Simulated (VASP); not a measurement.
# Cs (C2/m) in VASP: single point with PBEsol

Aim: the single point of Cs with PBEsol.

Everything below comes from runs of VASP 6.6.1. Logs are shortened: lines on timing, memory, paths and dates and some standing lists are left out, and cuts for length are marked.

### 1 The cell of the first run

Symmetry: C2/m, No. 12, monoclinic system. Conventional cell: a = 6.012 Å, b = 8.550 Å, c = 4.694 Å, α = 90.00°, β = 119.22°, γ = 90.00°.

### 2 Single point, PBEsol (strained)

File INCAR:

```
PREC = Accurate
ENCUT = 500
EDIFF = 1E-6
ISMEAR = 0
SIGMA = 0.1
LREAL = False
LASPH = True
NELM = 120
ALGO = Normal
ISIF = 2
LWAVE = False
LCHARG = False
GGA = PS
NBANDS = 10
GGA_COMPAT = False
```

File KPOINTS:

```
regular mesh
0
Gamma
  8 10 8
```

File POSCAR:

```
Cs
1.0
   -2.8415731500      2.9952068250      3.2042731500
    2.7478756500     -2.6325068250      2.7478756500
    3.2042731500      2.9952068250     -2.8415731500
Cs
1
Direct
    0.0000000000      0.0000000000      0.0000000000
```

Potentials or basis: VASP PAW PBE potentials, release 64 (Cs_sv).

Run with:

```
cat potpaw_PBE.64/Cs_sv/POTCAR > POTCAR
mpirun -np 1 vasp_std > vasp.out
```

OUTCAR:

```text
PREC = Accurate
   ENCUT = 500
   EDIFF = 1E-6
   ISMEAR = 0
   LREAL = False
   LASPH = True
   NELM = 120
   ISIF = 2
   GGA = PS

 ion  position               nearest neighbor table
   1  0.000  0.000  0.000-

  LATTYP: Found a base centered monoclinic cell.
 ALAT       =     6.0123338462
 B/A-ratio  =     1.4220963194
 C/A-ratio  =     0.7806947266
 COS(beta)  =    -0.4881702889

  Lattice vectors:

 A1 = (   3.2042731500,   2.9952068250,  -2.8415731500)
 A2 = (  -2.8415731500,   2.9952068250,   3.2042731500)
 A3 = (   2.7478756500,  -2.6325068250,   2.7478756500)

Analysis of symmetry for initial positions (statically):
=====================================================================
 Subroutine PRICEL returns:
 Original cell was already a primitive cell.

 Routine SETGRP: Setting up the symmetry group for a
 base centered monoclinic supercell.

 Subroutine GETGRP returns: Found  4 space group operations
 (whereof  4 operations were pure point group operations)
 out of a pool of  4 trial point group operations.

The static configuration has the point symmetry C_2h.

Analysis of symmetry for dynamics (positions and initial velocities):
=====================================================================
 Subroutine PRICEL returns:
 Original cell was already a primitive cell.

 Routine SETGRP: Setting up the symmetry group for a
 base centered monoclinic supercell.

 Subroutine GETGRP returns: Found  4 space group operations
 (whereof  4 operations were pure point group operations)
 out of a pool of  4 trial point group operations.

The dynamic configuration has the point symmetry C_2h.

 Subroutine INISYM returns: Found  4 space group operations
 (whereof  4 operations are pure point group operations),
 and found     1 'primitive' translations

----------------------------------------------------------------------------------------

                                     Primitive cell

  volume of cell :     105.2928

  direct lattice vectors                    reciprocal lattice vectors
    -2.841573150  2.995206825  3.204273150    -0.007122950  0.157781322  0.158279866
     2.747875650 -2.632506825  2.747875650     0.171982926 -0.020826010  0.171982926
     3.204273150  2.995206825 -2.841573150     0.158279866  0.157781322 -0.007122950

  length of vectors
     5.226200179  4.693797328  5.226200179     0.223602768  0.244110582  0.223602768

  position of ions in fractional coordinates (direct lattice)
     0.000000000  0.000000000  0.000000000

  ion indices of the primitive-cell ions
   primitive index   ion index
                 1           1

----------------------------------------------------------------------------------------

 KPOINTS: regular mesh

Automatic generation of k-mesh.
 Grid dimensions read from file:
 generate k-points for:    8   10    8

 Generating k-lattice:

  Cartesian coordinates                     Fractional coordinates (reciprocal lattice)
    -0.000890369  0.019722665  0.019784983     0.125000000  0.000000000  0.000000000
     0.017198293 -0.002082601  0.017198293     0.000000000  0.100000000  0.000000000
     0.019784983  0.019722665 -0.000890369     0.000000000  0.000000000  0.125000000

  Length of vectors
     0.027950346  0.024411058  0.027950346

  Shift w.r.t. Gamma in fractional coordinates (k-lattice)
     0.000000000  0.000000000  0.000000000

 Subroutine IBZKPT returns following result:
 ===========================================

 Found    186 irreducible k-points:

 Following reciprocal coordinates:
            Coordinates               Weight
  0.000000  0.000000  0.000000      1.000000
  0.125000  0.000000 -0.000000      4.000000
  0.250000  0.000000 -0.000000      4.000000
  0.375000  0.000000 -0.000000      4.000000
  0.500000  0.000000 -0.000000      2.000000
  0.000000  0.100000  0.000000      2.000000
[... 16 lines left out ...]
  0.125000  0.300000 -0.000000      4.000000
  0.250000  0.300000 -0.000000      4.000000
 [... further k-points ...]
   k-points           NKPTS =    186   k-points in BZ     NKDIM =    186   number of bands    NBANDS=     10
   number of dos      NEDOS =    301   number of ions     NIONS =      1
   total plane-waves  NPLWV =  57600
   dimension x,y,z NGX =    40 NGY =   36 NGZ =   40
   dimension x,y,z NGXF=    80 NGYF=   72 NGZF=   80
   ions per type =               1
   NGX,Y,Z   is equivalent  to a cutoff of  12.72, 12.75, 12.72 a.u.
   NGXF,Y,Z  is equivalent  to a cutoff of  25.45, 25.50, 25.45 a.u.
 SYSTEM =  unknown system
   PREC   = accura    normal or accurate (medium, high low for compatibility)
   ISTART =      0    job   : 0-new  1-cont  2-samecut
   ICHARG =      2    charge: 1-file 2-atom 10-const
   ISPIN  =      1    spin polarized calculation?
   LNONCOLLINEAR =      F non collinear calculations
   LSORBIT =      F    spin-orbit coupling
   LASPH  =      T    aspherical Exc in radial PAW
   ENCUT  =  500.0 eV  36.75 Ry    6.06 a.u.   9.53  8.56  9.53*2*pi/ulx,y,z
   NELM   =    120;   NELMIN=  2; NELMDL= -5     # of ELM steps
   EDIFF  = 0.1E-05   stopping-criterion for ELM
   LREAL  =      F    real-space projection
   EDIFFG = 0.1E-04   stopping-criterion for IOM
   NSW    =      0    number of steps for IOM
   IBRION =     -1    ionic relax: 0-MD 1-quasi-New 2-CG
   NFREE  =      0    steps in history (QN), initial steepest desc. (CG)
   ISIF   =      2    stress and relaxation
   ISYM   =      2    0-nonsym 1-usesym 2-fastsym
   POTIM  = 0.5000    time-step for ionic-motion
   TEBEG  =    0.0;   TEEND  =   0.0 temperature during run
   PSTRESS=    0.0 pullay stress
   NELECT =       9.0000    total number of electrons
   NUPDOWN=      -1.0000    fix difference up-down
   EMIN   =  10.00;   EMAX   =-10.00  energy-range for DOS
   EFERMI =   0.00;   METHOD = LEGACY
   ISMEAR =     0;   SIGMA  =   0.10  broadening in eV -4-tet -1-fermi 0-gaus
   EFERMI_NEDOS =   21; number of points for ismear=-14 and -15
   IALGO  =     38    algorithm
   IMIX   =      4    mixing-type and parameters
     AMIX     =   0.40;   BMIX     =  1.00
     AMIX_MAG =   1.60;   BMIX_MAG =  1.00
  volume/ion in A,a.u.               =     105.29       710.55
  Fermi-wavevector in a.u.,A,eV,Ry     =   0.721145  1.362767  7.075718  0.520051
  Thomas-Fermi vector in A             =   1.810778
   LORBIT       =      0    0 simple, 1 ext, 2 COOP (PROOUT), +10 PAW based schemes
   GGA     = PS    functional components
   LHFCALC =     F    Hartree Fock is set to
   AEXX    =    0.0000 exact exchange contribution
   IVDW    =     0    specifies the selected vdW correction
   LEPSILON=     F    determine dielectric tensor
   LRPA    =     F    only Hartree local field effects (RPA)
 non-spin polarized calculation
 Gauss-broadening in eV      SIGMA  =   0.10
  energy-cutoff  :      500.00
  volume of cell :      105.29
 maximum number of plane-waves:      2700
 NGX is ok and might be reduce to    40

 number of electron       9.0000000 magnetization

 Free energy of the ion-electron system (eV)
  ---------------------------------------------------
  ext. energy  EPLUGINS =         0.00000000
  ---------------------------------------------------
  free energy    TOTEN  =        -0.92502323 eV

  energy without entropy =       -0.91877409  energy(sigma->0) =       -0.92189866

 E-fermi :   0.5994     XC(G=0):  -5.7100

 val. band max:        0.5905731285   @ k =   0.5000   0.2000  -0.0000
 cond. band min:       0.6151643844   @ k =   0.5000   0.3000   0.1250
 fundamental gap:      0.0245912559
 Fermi energy:         0.5993734113

 k-point     1 :       0.0000    0.0000    0.0000
  band No.  band energies     occupation
      1     -23.2290      2.00000
      2      -9.9479      2.00000
      3      -9.9380      2.00000
      4      -9.8816      2.00000
      5      -1.1729      2.00000
      6       2.6968      0.00000
      7       2.9308      0.00000
      8       3.3688      0.00000
      9       4.3313      0.00000
     10       4.4215      0.00000

 k-point     2 :       0.1250    0.0000   -0.0000
  band No.  band energies     occupation
      1     -23.2280      2.00000
      2      -9.9674      2.00000
      3      -9.9448      2.00000
      4      -9.8831      2.00000
      5      -1.0085      2.00000
      6       2.5878      0.00000
      7       2.7079      0.00000
      8       3.4365      0.00000
      9       4.3466      0.00000
     10       4.3959      0.00000

 k-point     3 :       0.2500    0.0000   -0.0000
  band No.  band energies     occupation
      1     -23.2258      2.00000
      2     -10.0197      2.00000
      3      -9.9553      2.00000
      4      -9.8861      2.00000
      5      -0.5546      2.00000
      6       2.1130      0.00000
      7       2.4235      0.00000
      8       3.8274      0.00000
      9       4.4165      0.00000
     10       4.5458      0.00000

 k-point     4 :       0.3750    0.0000   -0.0000
  band No.  band energies     occupation
      1     -23.2235      2.00000
      2     -10.0714      2.00000
      3      -9.9654      2.00000
      4      -9.8887      2.00000
      5       0.0550      2.00000
      6       1.6050      0.00000
      7       2.2292      0.00000
      8       4.3920      0.00000
      9       4.4571      0.00000
     10       4.9367      0.00000
[... 222 lines left out ...]
 k-point    22 :       0.0000    0.3000    0.0000
  band No.  band energies     occupation
      1     -23.2172      2.00000
      2     -10.0909      2.00000
      3      -9.9615      2.00000
      4      -9.9298      2.00000
      5      -0.1552      2.00000
      6       2.2322      0.00000
      7       2.4699      0.00000
      8       3.9179      0.00000
      9       4.0147      0.00000
     10       4.1661      0.00000

 k-point    23 :       0.1250    0.3000   -0.0000
  band No.  band energies     occupation
      1     -23.2159      2.00000
      2     -10.0960      2.00000
      3      -9.9841      2.00000
      4      -9.9396      2.00000
      5       0.2286      2.00000
      6       2.0577      0.00000
      7       2.2155      0.00000
      8       3.7904      0.00000
      9       4.3641      0.00000
     10       4.6866      0.00000

 k-point    24 :       0.2500    0.3000   -0.0000
  band No.  band energies     occupation
      1     -23.2144      2.00000
      2     -10.0930      2.00000
      3     -10.0184      2.00000
      4      -9.9490      2.00000
      5       0.7834      0.00926
      6       1.7901      0.00000
      7       1.9998      0.00000
      8       3.8658      0.00000
      9       4.2231      0.00000
     10       4.7786      0.00000

 [... further k-points ...]

------------------------ aborting loop because EDIFF is reached ----------------------------------------

  FORCE on cell =-STRESS in cart. coord.  units (eV):
  Direction    XX          YY          ZZ          XY          YZ          ZX
  --------------------------------------------------------------------------------------
  -------------------------------------------------------------------------------------
  Total        0.0790354      0.0262419      0.0790354     -0.1520676     -0.1520676      0.0587315
  in kB        1.2026352      0.3993077      1.2026352     -2.3139211     -2.3139213      0.8936822
  external PRESSURE =       0.9348594 kB  Pullay stress =       0.0000000 kB

 VOLUME and BASIS-vectors are now :
 -----------------------------------------------------------------------------
  energy-cutoff  :      500.00
  volume of cell :      105.29
      direct lattice vectors                 reciprocal lattice vectors
    -2.841573150  2.995206825  3.204273150    -0.007122950  0.157781322  0.158279866
     2.747875650 -2.632506825  2.747875650     0.171982926 -0.020826010  0.171982926
     3.204273150  2.995206825 -2.841573150     0.158279866  0.157781322 -0.007122950

 POSITION                                       TOTAL-FORCE (eV/Angst)
 -----------------------------------------------------------------------------------
      0.00000      0.00000      0.00000        -0.000000      0.000000      0.000000
 -----------------------------------------------------------------------------------
    total drift:                                0.000000     -0.000000     -0.000000

  FREE ENERGIE OF THE ION-ELECTRON SYSTEM (eV)
  ---------------------------------------------------
  free  energy   TOTEN  =        -0.9250232298 eV

  energy  without entropy=       -0.9187740892  energy(sigma->0) =       -0.92189866
```

It took 1.7 min on 1 thread of Intel Xeon 8481C, shared host; peak memory 0.34 GiB.

What came out:

```yaml
Free_energy: -0.9250 eV
Pressure: 0.1 GPa
Band_gap_on_the_k_mesh: zero (an odd number of electrons rules out a gap without spin polarisation)
```

Stress tensor (GPa, compression positive):
```
 0.12 -0.23  0.09
-0.23  0.04 -0.23
 0.09 -0.23  0.12
```

Caveat: the cell differs from its parent crystal (strained); the PAW data sets were made with another functional, which shifts forces and pressure a little; spin-orbit coupling is left out, which moves the levels of the heavy elements.

The gap in the log of VASP goes by the Fermi energy; the results here count the filled bands.